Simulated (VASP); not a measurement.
Wanted: the native input for a VASP 6.6.1 run.

| Item | Value |
| --- | --- |
| Task | single point |
| Functional | PBEsol |
| Dispersion | D3(BJ) |
| Potentials or basis | VASP PAW PBE potentials, release 64 (In_d, F) |
| Cutoff | 520 eV |
| k mesh | 13 × 13 × 13 |
| Occupations | fermi-dirac, width 0.05 eV |
| Spin | no spin polarisation |
| Dipole correction | no |
| Further INCAR settings | ALGO = Normal; EDIFF = 1e-06; NBANDS = 17 |

The structure of InF (zincblende type) lies in POSCAR:

```
InF
1.0
    0.0000000000      3.0044857670      3.0044857670
    3.0044857670      0.0000000000      3.0044857670
    3.0044857670      3.0044857670      0.0000000000
In F
1 1
Direct
    0.0000000000      0.0000000000      0.0000000000
    0.2500000000      0.2500000000      0.2500000000
```

These files were run (other wordings do the same):

INCAR

```
SYSTEM = InF
  ALGO = Normal
  EDIFF = 1E-6
  ENCUT = 520
  GGA = PS
  ISIF = 2
  ISMEAR = -1
  IVDW = 12
  LASPH = .True.
  LCHARG = .True.
  LELF = .True.
  LREAL = .False.
  LVHAR = .True.
  LWAVE = .False.
  NBANDS = 17
  NELM = 100
  PREC = Accurate
  SIGMA = 0.05
```

KPOINTS

```
k-points
0
Gamma
  13 13 13
  0 0 0
```

Potentials or basis: VASP PAW PBE potentials, release 64 (In_d, F).

Command:

```sh
$ cat potpaw_PBE.64/In_d/POTCAR potpaw_PBE.64/F/POTCAR > POTCAR
$ mpirun -np 1 vasp_std > vasp.out
```

It gave:

```
Pressure                   : -0.8 GPa
Band gap on the k mesh     : 1.85 eV
Dispersion energy per atom : -0.143 eV
```

Caveat: the PAW data sets were made with another functional, which shifts forces and pressure a little; spin-orbit coupling is left out, which moves the levels of the heavy elements; an odd mesh through Γ misses points on the zone boundary, where band edges can lie.

Wall time 27 s on 1 thread of Intel(R) Xeon(R) 6975P-C (Granite Rapids) (shared host), peak memory 0.23 GiB.
